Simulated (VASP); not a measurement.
# BiTe (I4mm) in VASP: a series of runs

BiTe is run at these levels: PBEsol; tasks: single point.

All numbers are computed with VASP 6.6.1; they aren't measurements. Logs are shortened: lines on timing, memory, paths and dates and some standing lists are left out, and cuts for length are marked.

**1. The cell of the first run**

Symmetry: I4mm, No. 107, tetragonal system. The conventional cell has a = 4.575 Å, b = 4.575 Å, c = 6.470 Å, α = 90.00°, β = 90.00°, γ = 90.00°. Bi (site symmetry 4mm) has 6 Te at 2.94 to 3.53 Å within 3.9 Å. Te (site symmetry 4mm) has 6 Bi at 2.94 to 3.53 Å within 3.9 Å.

**2. Single point, PBEsol (all Te atoms moved -0.300 Å, as atom 2 along Cartesian [0 1 0])**

INCAR reads:

```
PREC = Accurate ; ENCUT = 520
EDIFF = 1E-6 ; ISMEAR = 0
SIGMA = 0.15 ; LREAL = False
LASPH = True ; NELM = 80
ALGO = Normal ; ISIF = 2
LWAVE = False ; LCHARG = False
GGA = PS ; NBANDS = 18
```

KPOINTS reads:

```
regular mesh
0
Gamma
  14 14 14
```

POSCAR reads:

```
BiTe
1.0
    0.0000000000      3.2350000000      3.2350000000
    3.2350000000      0.0000000000      3.2350000000
    3.2350000000      3.2350000000      0.0000000000
Bi Te
1 1
Direct
    0.0000000000      0.0000000000      0.0000000000
    0.4536321484      0.5463678516      0.4536321484
```

Potentials or basis: VASP PAW PBE potentials, release 64 (Bi_d, Te).

The run is started by

```sh
> cat potpaw_PBE.64/Bi_d/POTCAR potpaw_PBE.64/Te/POTCAR > POTCAR
> mpirun -np 1 vasp_std > vasp.out
```

OUTCAR:

```text
PREC = Accurate
   ENCUT = 520
   EDIFF = 1E-6
   ISMEAR = 0
   LREAL = False
   LASPH = True
   NELM = 80
   ISIF = 2
   GGA = PS

 ion  position               nearest neighbor table
   1  0.000  0.000  0.000-   2 2.94   2 3.25   2 3.25   2 3.25   2 3.25   2 3.53
   2  0.454  0.546  0.454-   1 2.94   1 3.25   1 3.25   1 3.25   1 3.25   1 3.53

  LATTYP: Found a face centered cubic cell.
 ALAT       =     6.4700000000

  Lattice vectors:

 A1 = (   0.0000000000,   3.2350000000,   3.2350000000)
 A2 = (   3.2350000000,   0.0000000000,   3.2350000000)
 A3 = (   3.2350000000,   3.2350000000,   0.0000000000)

Analysis of symmetry for initial positions (statically):
=====================================================================
 Subroutine PRICEL returns:
 Original cell was already a primitive cell.

 Routine SETGRP: Setting up the symmetry group for a
 face centered cubic supercell.

 Subroutine GETGRP returns: Found  8 space group operations
 (whereof  8 operations were pure point group operations)
 out of a pool of 48 trial point group operations.

The static configuration has the point symmetry C_4v.

Analysis of symmetry for dynamics (positions and initial velocities):
=====================================================================
 Subroutine PRICEL returns:
 Original cell was already a primitive cell.

 Routine SETGRP: Setting up the symmetry group for a
 face centered cubic supercell.

 Subroutine GETGRP returns: Found  8 space group operations
 (whereof  8 operations were pure point group operations)
 out of a pool of 48 trial point group operations.

The dynamic configuration has the point symmetry C_4v.

 Subroutine INISYM returns: Found  8 space group operations
 (whereof  8 operations are pure point group operations),
 and found     1 'primitive' translations

----------------------------------------------------------------------------------------

                                     Primitive cell

  volume of cell :      67.7100

  direct lattice vectors                    reciprocal lattice vectors
     0.000000000  3.235000000  3.235000000    -0.154559505  0.154559505  0.154559505
     3.235000000  0.000000000  3.235000000     0.154559505 -0.154559505  0.154559505
     3.235000000  3.235000000  0.000000000     0.154559505  0.154559505 -0.154559505

  length of vectors
     4.574980874  4.574980874  4.574980874     0.267704916  0.267704916  0.267704916

  position of ions in fractional coordinates (direct lattice)
     0.000000000  0.000000000  0.000000000
     0.453632148  0.546367852  0.453632148

  ion indices of the primitive-cell ions
   primitive index   ion index
                 1           1
                 2           2

----------------------------------------------------------------------------------------

 KPOINTS: regular mesh

Automatic generation of k-mesh.
 Grid dimensions read from file:
 generate k-points for:   14   14   14

 Generating k-lattice:

  Cartesian coordinates                     Fractional coordinates (reciprocal lattice)
    -0.011039965  0.011039965  0.011039965     0.071428571  0.000000000  0.000000000
     0.011039965 -0.011039965  0.011039965     0.000000000  0.071428571  0.000000000
     0.011039965  0.011039965 -0.011039965     0.000000000  0.000000000  0.071428571

  Length of vectors
     0.019121780  0.019121780  0.019121780

  Shift w.r.t. Gamma in fractional coordinates (k-lattice)
     0.000000000  0.000000000  0.000000000

 Subroutine IBZKPT returns following result:
 ===========================================

 Found    244 irreducible k-points:

 Following reciprocal coordinates:
            Coordinates               Weight
  0.000000  0.000000  0.000000      1.000000
  0.071429  0.000000  0.000000      8.000000
  0.142857  0.000000  0.000000      8.000000
  0.214286  0.000000  0.000000      8.000000
  0.285714  0.000000  0.000000      8.000000
  0.357143  0.000000  0.000000      8.000000
[... 16 lines left out ...]
 -0.428571  0.071429  0.000000     16.000000
  0.071429  0.000000 -0.428571      8.000000
 [... further k-points ...]
   k-points           NKPTS =    244   k-points in BZ     NKDIM =    244   number of bands    NBANDS=     18
   number of dos      NEDOS =    301   number of ions     NIONS =      2
   total plane-waves  NPLWV =  46656
   dimension x,y,z NGX =    36 NGY =   36 NGZ =   36
   dimension x,y,z NGXF=    72 NGYF=   72 NGZF=   72
   ions per type =               1   1
   NGX,Y,Z   is equivalent  to a cutoff of  13.08, 13.08, 13.08 a.u.
   NGXF,Y,Z  is equivalent  to a cutoff of  26.16, 26.16, 26.16 a.u.
 SYSTEM =  unknown system
   PREC   = accura    normal or accurate (medium, high low for compatibility)
   ISTART =      0    job   : 0-new  1-cont  2-samecut
   ICHARG =      2    charge: 1-file 2-atom 10-const
   ISPIN  =      1    spin polarized calculation?
   LNONCOLLINEAR =      F non collinear calculations
   LSORBIT =      F    spin-orbit coupling
   LASPH  =      T    aspherical Exc in radial PAW
   ENCUT  =  520.0 eV  38.22 Ry    6.18 a.u.   8.51  8.51  8.51*2*pi/ulx,y,z
   NELM   =     80;   NELMIN=  2; NELMDL= -5     # of ELM steps
   EDIFF  = 0.1E-05   stopping-criterion for ELM
   LREAL  =      F    real-space projection
   EDIFFG = 0.1E-04   stopping-criterion for IOM
   NSW    =      0    number of steps for IOM
   IBRION =     -1    ionic relax: 0-MD 1-quasi-New 2-CG
   NFREE  =      0    steps in history (QN), initial steepest desc. (CG)
   ISIF   =      2    stress and relaxation
   ISYM   =      2    0-nonsym 1-usesym 2-fastsym
   POTIM  = 0.5000    time-step for ionic-motion
   TEBEG  =    0.0;   TEEND  =   0.0 temperature during run
   PSTRESS=    0.0 pullay stress
   NELECT =      21.0000    total number of electrons
   NUPDOWN=      -1.0000    fix difference up-down
   EMIN   =  10.00;   EMAX   =-10.00  energy-range for DOS
   EFERMI =   0.00;   METHOD = LEGACY
   ISMEAR =     0;   SIGMA  =   0.15  broadening in eV -4-tet -1-fermi 0-gaus
   EFERMI_NEDOS =   21; number of points for ismear=-14 and -15
   IALGO  =     38    algorithm
   IMIX   =      4    mixing-type and parameters
     AMIX     =   0.40;   BMIX     =  1.00
     AMIX_MAG =   1.60;   BMIX_MAG =  1.00
  volume/ion in A,a.u.               =      33.86       228.46
  Fermi-wavevector in a.u.,A,eV,Ry     =   1.108146  2.094092 16.707785  1.227988
  Thomas-Fermi vector in A             =   2.244669
   LORBIT       =      0    0 simple, 1 ext, 2 COOP (PROOUT), +10 PAW based schemes
   GGA     = PS    functional components
   LHFCALC =     F    Hartree Fock is set to
   AEXX    =    0.0000 exact exchange contribution
   IVDW    =     0    specifies the selected vdW correction
   LEPSILON=     F    determine dielectric tensor
   LRPA    =     F    only Hartree local field effects (RPA)
 non-spin polarized calculation
 Gauss-broadening in eV      SIGMA  =   0.15
  energy-cutoff  :      520.00
  volume of cell :       67.71
 maximum number of plane-waves:      1845
 NGX is ok and might be reduce to    36

 number of electron      21.0000000 magnetization

 Free energy of the ion-electron system (eV)
  ---------------------------------------------------
  ext. energy  EPLUGINS =         0.00000000
  ---------------------------------------------------
  free energy    TOTEN  =        -7.86808911 eV

  energy without entropy =       -7.85046041  energy(sigma->0) =       -7.85927476

 E-fermi :   6.6264     XC(G=0):  -9.5789

 val. band max:        6.6251414795   @ k =   0.1429   0.0000  -0.1429
 cond. band min:       6.6459291929   @ k =   0.1429   0.0000   0.2857
 fundamental gap:      0.0207877134
 Fermi energy:         6.6263883830

 k-point     1 :       0.0000    0.0000    0.0000
  band No.  band energies     occupation
      1     -16.5817      2.00000
      2     -16.5539      2.00000
      3     -16.5539      2.00000
      4     -16.5235      2.00000
      5     -16.5197      2.00000
      6      -7.1411      2.00000
[... 10 lines left out ...]
     17      12.3959      0.00000
     18      12.8731      0.00000

 k-point     2 :       0.0714    0.0000    0.0000
  band No.  band energies     occupation
      1     -16.5819      2.00000
      2     -16.5538      2.00000
      3     -16.5536      2.00000
      4     -16.5236      2.00000
      5     -16.5194      2.00000
      6      -7.0960      2.00000
[... 10 lines left out ...]
     17      12.7543      0.00000
     18      13.2596      0.00000

 k-point     3 :       0.1429    0.0000    0.0000
  band No.  band energies     occupation
      1     -16.5824      2.00000
      2     -16.5533      2.00000
      3     -16.5529      2.00000
      4     -16.5240      2.00000
      5     -16.5188      2.00000
      6      -6.9618      2.00000
[... 10 lines left out ...]
     17      13.5833      0.00000
     18      14.0761      0.00000

 k-point     4 :       0.2143    0.0000    0.0000
  band No.  band energies     occupation
      1     -16.5833      2.00000
      2     -16.5526      2.00000
      3     -16.5519      2.00000
      4     -16.5244      2.00000
      5     -16.5180      2.00000
      6      -6.7414      2.00000
[... 375 lines left out ...]
      4     -16.5247      2.00000
      5     -16.5156      2.00000
      6      -5.4532      2.00000
[... 10 lines left out ...]
     17      14.7816      0.00000
     18      15.6388      0.00000

 k-point    23 :      -0.4286    0.0714    0.0000
  band No.  band energies     occupation
      1     -16.5860      2.00000
      2     -16.5504      2.00000
      3     -16.5494      2.00000
      4     -16.5252      2.00000
      5     -16.5152      2.00000
      6      -5.5440      2.00000
[... 10 lines left out ...]
     17      15.1222      0.00000
     18      16.0630      0.00000

 k-point    24 :       0.0714    0.0000   -0.4286
  band No.  band energies     occupation
      1     -16.5861      2.00000
      2     -16.5505      2.00000
      3     -16.5492      2.00000
      4     -16.5252      2.00000
      5     -16.5152      2.00000
      6      -5.5477      2.00000
[... 10 lines left out ...]
     17      15.0887      0.00000
     18      16.1189      0.00000

 [... further k-points ...]
[... 5 lines left out ...]
  --------------------------------------------------------------------------------------
  -------------------------------------------------------------------------------------
  Total       -0.3398521      0.5347141     -0.3398521     -0.0000000      0.0000000     -0.0000000
  in kB       -8.0416959     12.6525886     -8.0416959     -0.0000000      0.0000000     -0.0000000
  external PRESSURE =      -1.1436010 kB  Pullay stress =       0.0000000 kB

 VOLUME and BASIS-vectors are now :
 -----------------------------------------------------------------------------
  energy-cutoff  :      520.00
  volume of cell :       67.71
      direct lattice vectors                 reciprocal lattice vectors
     0.000000000  3.235000000  3.235000000    -0.154559505  0.154559505  0.154559505
     3.235000000  0.000000000  3.235000000     0.154559505 -0.154559505  0.154559505
     3.235000000  3.235000000  0.000000000     0.154559505  0.154559505 -0.154559505

 POSITION                                       TOTAL-FORCE (eV/Angst)
 -----------------------------------------------------------------------------------
      0.00000      0.00000      0.00000         0.000000     -0.826075      0.000000
      3.23500      2.93500      3.23500         0.000000      0.826075      0.000000
 -----------------------------------------------------------------------------------
    total drift:                               -0.000000     -0.000074     -0.000000

  FREE ENERGIE OF THE ION-ELECTRON SYSTEM (eV)
  ---------------------------------------------------
  free  energy   TOTEN  =        -7.8680891148 eV

  energy  without entropy=       -7.8504604140  energy(sigma->0) =       -7.85927476
```

Wall time 88 s (1 thread of Intel Xeon 6975P-C (Granite Rapids), shared host); peak memory 0.43 GiB.

What came out:

- Free energy: -7.8681 eV
- Pressure: -0.1 GPa
- Largest force: 0.826 eV/Å
- Band gap on the k mesh: zero (an odd number of electrons rules out a gap without spin polarisation)

Forces in eV/Å, atoms in the order of the input:
```
Bi   0.000 -0.826  0.000
Te   0.000  0.826  0.000
```

Levels at points of the mesh, in eV from the Fermi level:
```tsv
k point	band 8	band 9	band 10	band 11	band 12	band 13
(0.00, 0.00, 0.00)	-2.92	-2.56	-2.56	1.63	1.63	2.20
(0.50, 0.00, 0.00)	-2.56	-2.10	-1.95	-0.76	-0.66	-0.16
(0.50, 0.50, 0.00)	-5.80	-4.21	-4.03	1.36	3.68	4.06
(0.50, 0.00, 0.50)	-5.59	-4.15	-4.15	2.06	3.51	3.51
```

Caveat: the cell differs from its parent crystal (all Te atoms moved -0.300 Å, as atom 2 along Cartesian [0 1 0]); the PAW data sets were made with another functional, which shifts forces and pressure a little; spin-orbit coupling is left out, which moves the levels of the heavy elements; an odd number of electrons without spin polarisation forces a metal; a magnetic or distorted state may lie lower.

**3. Single point, PBEsol (all Te atoms moved +0.225 Å, as atom 2 along Cartesian [0 1 0])**

INCAR reads:

```
PREC     = Accurate       # precision mode
ENCUT    = 520            # plane-wave cutoff, eV
EDIFF    = 1E-6           # SCF threshold, eV
ISMEAR   = 0              # smearing method
SIGMA    = 0.15           # smearing width, eV
LREAL    = False          # projectors in reciprocal space
LASPH    = True           # aspherical terms in the spheres
NELM     = 80             # most SCF steps
ALGO     = Normal         # electronic algorithm
ISIF     = 2              # what is computed and relaxed
LWAVE    = False          # write WAVECAR
LCHARG   = False          # write CHGCAR
GGA      = PS             # functional
NBANDS   = 18             # bands
```

KPOINTS reads:

```
Automatic mesh
0
Gamma
  14 14 14
```

POSCAR, as its differences from that of step 2:

```diff
@@ -9,2 +9,2 @@
     0.0000000000      0.0000000000      0.0000000000
-    0.4536321484      0.5463678516      0.4536321484
+    0.5347758887      0.4652241113      0.5347758887
```

Potentials or basis: VASP PAW PBE potentials, release 64 (Bi_d, Te).

The run is started by

```sh
> cat potpaw_PBE.64/Bi_d/POTCAR potpaw_PBE.64/Te/POTCAR > POTCAR
> mpirun -np 1 vasp_std > vasp.out
```

Wall time 90 s (1 thread of Intel Xeon 6975P-C (Granite Rapids), shared host); peak memory 0.43 GiB.

The run converged. Its results:

| Item | Value |
| --- | --- |
| Free energy | -7.9206 eV |
| Pressure | -0.8 GPa |
| Largest force | 0.581 eV/Å |
| Band gap on the k mesh | zero (an odd number of electrons rules out a gap without spin polarisation) |

Forces on the atoms (eV/Å):
```
Bi   0.000  0.581  0.000
Te   0.000 -0.581  0.000
```

Stress tensor (GPa, compression positive):
```
-1.25  0.00  0.00
 0.00 -0.04  0.00
 0.00  0.00 -1.25
```

Levels at points of the mesh, in eV from the Fermi level:
```
           k point  band 8  band 9  band 10  band 11  band 12  band 13
(0.00, 0.00, 0.00)   -2.76   -2.55    -2.55     1.84     1.84     2.17
(0.50, 0.00, 0.00)   -2.32   -2.02    -1.82    -0.80    -0.65    -0.33
(0.50, 0.50, 0.00)   -5.75   -4.13    -4.03     1.67     3.63     3.90
(0.50, 0.00, 0.50)   -5.63   -4.09    -4.09     2.10     3.54     3.54
```

Caveat: the cell differs from its parent crystal (all Te atoms moved +0.225 Å, as atom 2 along Cartesian [0 1 0]); the PAW data sets were made with another functional, which shifts forces and pressure a little; spin-orbit coupling is left out, which moves the levels of the heavy elements; an odd number of electrons without spin polarisation forces a metal; a magnetic or distorted state may lie lower.

**4. Single point, PBEsol (all Te atoms moved -0.150 Å, as atom 2 along Cartesian [0 1 0])**

INCAR reads:

```
  ALGO = Normal
  EDIFF = 1E-7
  ENCUT = 520
  GGA = PS
  ISIF = 2
  ISMEAR = 0
  LASPH = True
  LCHARG = False
  LREAL = False
  LWAVE = False
  NBANDS = 18
  NELM = 60
  PREC = Accurate
  SIGMA = 0.15
```

KPOINTS reads:

```
k-points
0
Gamma
  14 14 14
```

POSCAR, as its differences from that of step 3:

```diff
@@ -9,2 +9,2 @@
     0.0000000000      0.0000000000      0.0000000000
-    0.5347758887      0.4652241113      0.5347758887
+    0.4768160742      0.5231839258      0.4768160742
```

The run is started by

```sh
> cat potpaw_PBE.64/Bi_d/POTCAR potpaw_PBE.64/Te/POTCAR > POTCAR
> mpirun -np 1 vasp_std > vasp.out
```

Run time: 99 s. Hardware: 1 thread of Intel Xeon 6975P-C (Granite Rapids), shared host; peak memory 0.42 GiB.

The run converged. Its results:

```yaml
Free_energy: -7.9558 eV
Pressure: -1.3 GPa
Largest_force: 0.363 eV/Å
Band_gap_on_the_k_mesh: zero (an odd number of electrons rules out a gap without spin polarisation)
```

Forces on the atoms (eV/Å):
```
Bi   0.000 -0.363  0.000
Te   0.000  0.363  0.000
```

Stress tensor (GPa, compression positive):
```
-1.52  0.00  0.00
 0.00 -0.98  0.00
 0.00  0.00 -1.52
```

Levels at points of the mesh, in eV from the Fermi level:
| k point | band 6 | band 7 | band 8 | band 9 | band 10 | band 11 | band 12 | band 13 | band 14 | band 15 |
| --- | --- | --- | --- | --- | --- | --- | --- | --- | --- | --- |
| (0.00, 0.00, 0.00) | -13.60 | -8.16 | -2.64 | -2.54 | -2.54 | 2.01 | 2.01 | 2.16 | 4.61 | 4.68 |
| (0.50, 0.00, 0.00) | -11.74 | -11.19 | -2.11 | -1.96 | -1.71 | -0.83 | -0.64 | -0.48 | 7.08 | 7.78 |
| (0.50, 0.50, 0.00) | -11.86 | -9.98 | -5.71 | -4.07 | -4.02 | 1.92 | 3.61 | 3.75 | 4.91 | 8.64 |
| (0.50, 0.00, 0.50) | -11.79 | -10.10 | -5.66 | -4.05 | -4.05 | 2.14 | 3.56 | 3.56 | 4.97 | 8.67 |

Caveat: the cell differs from its parent crystal (all Te atoms moved -0.150 Å, as atom 2 along Cartesian [0 1 0]); the PAW data sets were made with another functional, which shifts forces and pressure a little; spin-orbit coupling is left out, which moves the levels of the heavy elements; an odd number of electrons without spin polarisation forces a metal; a magnetic or distorted state may lie lower.

(Continued in part 2 of 2.)

The gap in the log of VASP goes by the Fermi energy; the results here count the filled bands.